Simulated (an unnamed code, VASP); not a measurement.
**Tl in VASP and in the unnamed code**

```xyz
2
Lattice="3.4014 0.0000 0.0000 -1.7007 2.9457 0.0000 0.0000 0.0000 5.4430" Properties=species:S:1:pos:R:3 pbc="T T T"
Tl    0.0000    1.9638    1.3608
Tl    1.7007    0.9819    4.0823
```

Alike in both runs: task single point; functional LDA; k mesh 11 × 11 × 6; occupations methfessel-paxton of order 1, width 0.1 eV; no spin polarisation.

```csv
,VASP,unnamed code
version,VASP 6.6.1,unnamed code
potentials or method,"VASP PAW LDA potentials, release 64 (Tl_d)","plane waves (420 eV) with PAW, scalar-relativistic"
plane-wave cutoff (eV),520,420
valence electrons in the cell,26,26
```

```tsv
	VASP	unnamed code	unnamed code less VASP
pressure (GPa)	0.0	0.0	-0.09
traceless stress, the component that is largest in VASP (GPa)	0.50	0.46	-0.046
```

The unnamed code warns that its potentials were made for another functional, while VASP's fit it. LDA's correlation is that of Perdew and Zunger in VASP and of Perdew and Wang (1992) in the unnamed code.

Spin-orbit coupling is off throughout.

Run times:

- unnamed code: 1.4 s of wall time on 2 threads of an Arm Neoverse V1, started by `dft run input.yaml --threads 2 --pin off --max-ram 5120MiB --backend cpu --events-out ev --progress --plain --runs-dir out`.

Each run was timed once on a host shared with other jobs, which can slow it. A run may also have computed things that aren't shown. The unnamed code was a development build.
